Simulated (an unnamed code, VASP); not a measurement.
# TiC: VASP beside the unnamed code

```xyz
16
Lattice="0.0000 4.3323 4.3323 4.3323 0.0000 4.3323 4.3323 4.3323 0.0000" Properties=species:S:1:pos:R:3 pbc="T T T"
Ti    0.0000    0.0000    0.0000
Ti    2.1662    2.1662    0.0000
Ti    2.1662    0.0000    2.1662
Ti    4.3323    2.1662    2.1662
Ti    0.0000    2.1662    2.1662
Ti    2.1662    4.3323    2.1662
Ti    2.1662    2.1662    4.3323
Ti    4.3323    4.3323    4.3323
C     2.1662    2.1662    2.1662
C     4.3323    4.3323    2.1662
C     4.3323    2.1662    4.3323
C     6.4985    4.3323    4.3323
C     2.1662    4.3323    4.3323
C     4.3323    6.4985    4.3323
C     4.3323    4.3323    6.4985
C     6.4985    6.4985    6.4985
```

Alike in both runs: task single point; functional r2SCAN; k mesh 4 × 4 × 4; occupations methfessel-paxton of order 1, width 0.1 eV; no spin polarisation.

|  | VASP | unnamed code |
| --- | --- | --- |
| version | VASP 6.6.1 | unnamed code |
| potentials or method | VASP PAW PBE potentials, release 64 (Ti_sv, C) | plane-wave PAW DFT |
| plane-wave cutoff (eV) | 660 | 500 |
| valence electrons in the cell | 128 | 128 |

```csv
,VASP,unnamed code,unnamed code less VASP
pressure (GPa),0.0,-0.6,-0.66
```

VASP's potentials were made for PBE, not for r2SCAN.

Run times:

- unnamed code: 1.9 s of wall time on 8 threads of an Intel Xeon 6975P-C (Granite Rapids), started by `dft run input.yaml --threads 8 --pin off --max-ram 19783MiB --backend cpu --events-out ev --progress --plain --runs-dir out`.

Each run was timed once on a shared host, so it is rough. A run may also have computed things that aren't shown. The unnamed code was a development build.
